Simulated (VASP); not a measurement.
# H6CSO in VASP: a series of runs, part 2 of 2

VASP 6.6.1. Earlier steps stand in the parts before.

**4. Single point, LDA**

INCAR reads:

```
SYSTEM = H6CSO
ALGO = Normal
EDIFF = 1E-7
ENCUT = 520
ISIF = 2
ISMEAR = -1
LASPH = .TRUE.
LCHARG = .FALSE.
LREAL = Auto
LWAVE = .FALSE.
NBANDS = 68
NELM = 100
PREC = Accurate
SIGMA = 0.05
```

KPOINTS reads:

```
k-points
0
G
  1 1 1
  0 0 0
```

POSCAR reads:

```
H6CSO
1.0
    7.4071520000      0.0000000000      0.0000000000
    0.0000000000      7.4071520000      0.0000000000
    0.0000000000      0.0000000000      7.4071520000
S H C O
4 24 4 4
Direct
    0.5860147058      0.2602754743      0.7134726005
    1.0443825103      0.3384566700      1.0242668167
    0.5436232441      0.8269170121      0.4455963642
    0.7610077395      0.6806799698      0.8783132842
    0.6418391306      0.3411567631      0.5598778046
    0.6194553588      0.0842159038      0.6527880081
    1.1199176148      0.3178144582      0.8339642551
    0.9107144014      0.2110257762      0.9989939453
    0.4163003540      0.8596961423      0.3171259345
    0.5722712319      0.6460377754      0.3817526628
    0.8819314090      0.5406261408      0.9344077184
    0.8385274124      0.7684329956      1.0293969936
    0.1033730643      0.5685316030      0.6147841978
    0.2961462111      0.2422793538      0.6555691040
    0.3185569838      0.5224680147      0.5637119368
    0.1478705986      0.4572067645      0.4001807982
    0.1086922477      0.7548110259      0.9120644480
    0.4749733771      0.6488998741      0.9700084459
    0.2887344556      0.9155880695      0.9531733654
    0.2843198033      0.8044117361      0.7525159467
    0.9255649135      1.0012485230      0.3722078337
    1.0732060041      0.6980280680      0.1952842334
    1.1447449708      0.9189766863      0.4216060370
    1.0998694235      1.0193661477      0.2101752468
    0.4698296997      0.4019088578      0.1525552601
    0.7562825766      0.4892838705      0.2493400972
    0.6389230301      0.2356371248      0.1174540498
    0.4990312066      0.2079206691      0.3094306692
    0.1827017996      0.4655365517      0.5480378963
    0.2530527253      0.7756557446      0.8997520234
    1.0383748032      0.9354742552      0.3222966128
    0.5681805909      0.3142098340      0.2188155448
    0.1703623741      0.2918395626      0.6381940049
    0.3456389176      0.6375864840      0.9837789207
    0.9760026526      0.7680954839      0.2582369040
    0.6760088088      0.4195539662      0.3258742361
```

Run with:

```sh
> cat potpaw_LDA.64/S/POTCAR potpaw_LDA.64/H/POTCAR potpaw_LDA.64/C/POTCAR potpaw_LDA.64/O/POTCAR > POTCAR
> mpirun -np 1 vasp_gam > vasp.out
```

Wall time 25 s (1 thread of Intel Xeon 6975P-C (Granite Rapids), shared host); peak memory 0.33 GiB.

Results (log left out):

```yaml
Free_energy: -175.9832 eV
Pressure: -0.9 GPa
Largest_force: 2.967 eV/Å
Band_gap_on_the_k_mesh: 4.13 eV
```

Forces in eV/Å, atoms in the order of the input:
```
S   -0.166 -1.086  0.497
S    0.359 -0.373 -0.597
S   -0.046 -0.983 -0.476
S    0.513  0.271  1.015
H    0.313  0.183 -0.587
H   -0.106  0.819  0.113
H   -0.509 -0.002  0.319
H    0.331  0.464 -0.045
H    0.138 -0.046  0.109
H   -0.033  0.941  0.412
H   -0.405 -0.170 -0.360
H   -0.517 -0.099 -0.451
H   -0.964  0.074  0.327
H   -0.057  0.409 -0.182
H    0.513 -0.161 -0.189
H   -0.009 -0.244  0.594
H   -0.757 -0.178  0.056
H    1.600  0.172 -0.345
H   -0.370 -0.628  0.340
H   -0.061 -0.898  0.355
H   -1.757  1.271  1.059
H   -0.457  0.572  0.518
H    0.279 -0.065  0.764
H   -0.394 -0.237  0.395
H   -0.645 -0.198 -0.326
H    0.725  0.455 -0.200
H    0.610 -0.165 -0.521
H    0.359  1.075 -0.758
C    0.639 -0.870 -0.192
C    1.031  2.101 -0.766
C    2.056 -0.554 -2.065
C   -1.943 -1.516  0.442
O   -0.007  0.875  0.022
O   -1.347 -0.537  0.306
O    0.317 -1.179 -0.882
O    0.768  0.507  1.299
```

Stress tensor (GPa, compression positive):
```
 1.57 -0.41  0.15
-0.41 -2.62  0.67
 0.15  0.67 -1.63
```

Levels at points of the mesh, in eV from the valence-band top:
```tsv
k point	band 42	band 43	band 44	band 45	band 46	band 47
(0.00, 0.00, 0.00)	-0.31	-0.11	0.00	4.13	4.77	4.94
```

Caveat: the k points lie up to 0.85 Å⁻¹ apart.

**5. Relaxation of the atoms, LDA**

INCAR reads:

```
PREC = Accurate ; ENCUT = 520
EDIFF = 1E-6 ; ISMEAR = -1
SIGMA = 0.05 ; LREAL = Auto
LASPH = True ; NELM = 60
ALGO = Normal ; ISIF = 2
LWAVE = False ; LCHARG = False
GGA = CA ; IBRION = 2
NSW = 35 ; EDIFFG = -0.3
```

KPOINTS reads:

```
Automatic mesh
0
Gamma
  1 1 1
```

POSCAR reads:

```
H6CSO
1.0
    7.4071520000      0.0000000000      0.0000000000
    0.0000000000      7.4071520000      0.0000000000
    0.0000000000      0.0000000000      7.4071520000
S H C O
4 24 4 4
Direct
    0.5506243000      0.3596451000      0.7022539000
    0.9806742000      0.2521472000      0.9825144000
    0.5340774000      0.8419460000      0.3978019000
    0.8561206000      0.6986911000      0.8150824000
    0.6619761000      0.4664309000      0.6079224000
    0.6654765000      0.2199878000      0.6998736000
    0.9980048000      0.3802116000      0.8560233000
    0.9840521000      0.1175828000      0.8617590000
    0.5525576000      0.9834055000      0.2866778000
    0.5543466000      0.7212733000      0.2646549000
    0.8961764000      0.6028729000      0.9631205000
    0.8892312000      0.8570823000      0.8958090000
    0.1411119000      0.5514199000      0.3686502000
    0.1608015000      0.2330652000      0.5768518000
    0.2383247000      0.5405160000      0.5873325000
    0.3425075000      0.4262498000      0.4027588000
    0.2010376000      0.7654670000      0.9895402000
    0.4709185000      0.4966798000      0.9912587000
    0.4078551000      0.7844631000      1.1089422000
    0.4069201000      0.7819850000      0.8681700000
    0.8436509000      0.9788569000      0.4504942000
    1.0381984000      0.7280871000      0.2398973000
    1.0820853000      0.9562538000      0.4559055000
    0.9727558000      1.0380081000      0.2575585000
    0.4822344000      0.4412138000      0.2090373000
    0.8577910000      0.4680144000      0.2666938000
    0.6468455000      0.3420881000      0.0659694000
    0.6180168000      0.2617187000      0.2911092000
    0.2127147000      0.4642399000      0.4630381000
    0.3427861000      0.7261768000      0.9893942000
    0.9618124000      0.9429795000      0.3705753000
    0.6169918000      0.3823687000      0.2052865000
    0.0989950000      0.3123194000      0.4929002000
    0.3454246000      0.5341014000      0.9913609000
    0.9340002000      0.7623307000      0.3114461000
    0.7368690000      0.5182244000      0.2691337000
```

Run with:

```sh
> cat potpaw_LDA.64/S/POTCAR potpaw_LDA.64/H/POTCAR potpaw_LDA.64/C/POTCAR potpaw_LDA.64/O/POTCAR > POTCAR
> mpirun -np 1 vasp_gam > vasp.out
```

Run time: 6.4 min. Hardware: 1 thread of Intel Xeon 6975P-C (Granite Rapids), shared host; peak memory 0.34 GiB.

It converged, with:

```yaml
Free_energy: -175.4668 eV
Energy_gained_by_relaxing: 46.3 meV/atom
Ionic_steps: 26
Pressure_after_relaxing: -0.8 GPa
Largest_force_after_relaxing: 0.248 eV/Å
Band_gap_on_the_k_mesh: 3.67 eV
```

Forces in eV/Å, atoms in the order of the input:
```
S   -0.024  0.025  0.087
S    0.031 -0.013 -0.056
S    0.208 -0.082  0.109
S   -0.097 -0.021 -0.001
H   -0.013 -0.059 -0.223
H   -0.031  0.080  0.071
H    0.061 -0.087 -0.073
H    0.002  0.161  0.096
H    0.063 -0.138  0.056
H   -0.181  0.063 -0.113
H   -0.040  0.115 -0.016
H   -0.075 -0.167  0.015
H   -0.020  0.102  0.102
H   -0.034  0.050  0.053
H   -0.015  0.087 -0.039
H    0.019  0.061 -0.024
H    0.011  0.003  0.111
H   -0.022  0.018  0.058
H   -0.134 -0.022 -0.062
H    0.032  0.003 -0.027
H    0.069 -0.052 -0.171
H   -0.067  0.119  0.024
H    0.038 -0.025  0.017
H   -0.047  0.026  0.116
H    0.216 -0.080 -0.022
H   -0.223 -0.059 -0.030
H    0.129  0.179  0.061
H   -0.133  0.003 -0.005
C   -0.051 -0.026  0.053
C    0.038 -0.026 -0.087
C    0.073 -0.059 -0.054
C    0.194 -0.035 -0.040
O   -0.032 -0.122  0.082
O    0.057 -0.025 -0.050
O    0.010  0.041 -0.087
O   -0.011 -0.039  0.071
```

Stress tensor (GPa, compression positive):
```
-0.93  0.24  0.15
 0.24 -0.91 -0.34
 0.15 -0.34 -0.53
```

The path:
| step | energy change (eV) | largest force (eV/Å) | pressure (GPa) |
| --- | --- | --- | --- |
| 1 | 0.0000 | 1.6241 | 2.42 |
| 2 | 0.2622 | 4.0284 | 0.79 |
| 3 | -0.1299 | 0.8354 | 1.65 |
| 4 | -0.2342 | 1.0026 | 1.29 |
| 5 | -0.2344 | 0.9268 | 1.30 |
| 6 | -0.3179 | 0.8433 | 1.06 |
| 7 | -0.4691 | 0.8543 | 0.29 |
| 8 | -0.3229 | 2.6342 | -1.24 |
| 9 | -0.4888 | 1.2599 | -0.11 |
| 10 | -0.5814 | 1.0125 | -0.04 |
| 11 | -0.7454 | 1.2395 | 0.18 |
| 12 | -0.7644 | 1.6956 | 0.29 |
| 13 | -0.8794 | 1.0700 | 0.21 |
| 14 | -1.0713 | 1.3655 | -0.07 |
| 15 | -1.0846 | 1.9488 | -0.18 |
| 16 | -1.2109 | 1.2143 | -0.41 |
| 17 | -1.3246 | 1.1998 | -0.99 |
| 18 | -1.3957 | 0.9165 | -0.79 |
| 19 | -1.4479 | 1.0056 | -0.41 |
| 20 | -1.5097 | 0.5527 | -0.24 |
| 21 | -1.5259 | 0.6170 | -0.08 |
| 22 | -1.5766 | 0.4833 | -0.06 |
| 23 | -1.5946 | 1.0330 | -0.03 |
| 24 | -1.6336 | 0.5070 | -0.37 |
| 25 | -1.6495 | 0.4607 | -0.75 |
| 26 | -1.6650 | 0.2485 | -0.79 |

Final structure:
```
S H C O
1.0
     7.40715    0.00000    0.00000
     0.00000    7.40715    0.00000
     0.00000    0.00000    7.40715
S H C O
4 24 4 4
Direct
  0.56440 0.33197 0.68703
  0.05553 0.24022 0.96989
  0.49656 0.84358 0.41984
  0.83015 0.71287 0.81000
  0.65324 0.44012 0.56575
  0.70532 0.21486 0.69364
  0.04119 0.36367 0.83465
  0.97467 0.10902 0.86928
  0.53839 0.98382 0.30906
  0.63932 0.73826 0.36450
  0.83246 0.62423 0.97103
  0.87936 0.87099 0.88986
  0.12099 0.55143 0.37661
  0.17526 0.22680 0.57119
  0.23080 0.55528 0.59305
  0.32664 0.42878 0.40861
  0.17671 0.79561 0.96016
  0.41286 0.50170 0.91948
  0.38595 0.80675 0.08915
  0.38671 0.78927 0.84718
  0.86250 0.98316 0.45384
  0.08038 0.76983 0.21426
  0.10413 0.96793 0.45824
  0.99447 0.07654 0.27141
  0.47282 0.38270 0.21861
  0.84890 0.44726 0.29997
  0.65456 0.31206 0.07488
  0.63100 0.20922 0.29260
  0.19937 0.47038 0.47381
  0.31668 0.74522 0.97145
  0.98415 0.96330 0.36900
  0.61556 0.33770 0.21723
  0.09406 0.31882 0.52199
  0.31136 0.55527 0.98685
  0.96876 0.79426 0.28178
  0.71874 0.47524 0.30092
```

Levels at points of the mesh, in eV from the valence-band top:
```csv
k point,band 40,band 41,band 42,band 43,band 44,band 45,band 46,band 47,band 48,band 49
"(0.00, 0.00, 0.00)",-0.77,-0.72,-0.54,-0.37,0.00,3.67,4.60,4.79,4.88,5.16
```

Caveat: the k points lie up to 0.85 Å⁻¹ apart; the relaxation stopped at a loose force limit of 0.3 eV/Å, so its end isn't a converged minimum.
